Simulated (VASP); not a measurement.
Input of a VASP 6.6.1 run:

File INCAR:

```
SYSTEM = BiB2Sb
PREC     = Accurate       ! precision mode
ENCUT    = 500            ! plane-wave cutoff, eV
EDIFF    = 1E-6           ! SCF threshold, eV
ISMEAR   = 0              ! smearing method
SIGMA    = 0.01           ! smearing width, eV
LREAL    = .False.        ! projectors in reciprocal space
LASPH    = .True.         ! aspherical terms in the spheres
NELM     = 120            ! most SCF steps
ALGO     = Normal         ! electronic algorithm
ISIF     = 2              ! what is computed and relaxed
LWAVE    = .False.        ! write WAVECAR
LCHARG   = .True.         ! write CHGCAR
GGA      = PE             ! functional
LELF     = .True.         ! ELF
LVHAR    = .True.       
NBANDS   = 21             ! bands
GGA_COMPAT= .False.
```

KPOINTS

```
regular mesh
0
Gamma
  6 6 6
  0 0 0
```

Contents of POSCAR:

```
BiB2Sb
1.0
    1.8966543455      1.0950338969      6.2017959645
   -1.8966543455      1.0950338969      6.2017959645
    0.0000000000     -2.1900677938      6.2017959645
Sb Bi B
1 1 2
Direct
    0.0003353192      0.0003353192      0.0003353192
    0.4997085128      0.4997085128      0.4997085128
    0.6281073361      0.6281073361      0.6281073361
    0.1218488319      0.1218488319      0.1218488319
```

Potentials or basis: VASP PAW PBE potentials, release 64 (Sb, Bi_d, B).

Command:

```sh
$ cat potpaw_PBE.64/Sb/POTCAR potpaw_PBE.64/Bi_d/POTCAR potpaw_PBE.64/B/POTCAR > POTCAR
$ mpirun -np 1 vasp_std > vasp.out
```

**Question.** What does it give for the largest force?

**Answer.** 0.046 eV/Å.

**Question.** Estimate the pressure.

**Answer.** 1.5 GPa.

Forces on the atoms (eV/Å):
```
Sb   0.000  0.000 -0.033
Bi   0.000  0.000  0.011
B    0.000  0.000 -0.024
B    0.000  0.000  0.046
```

The PBE single point behind this (4 atoms in its input) took 2.3 min of wall time on one MPI rank of Intel Xeon (Emerald Rapids). The host was shared with other jobs, which can slow a run.
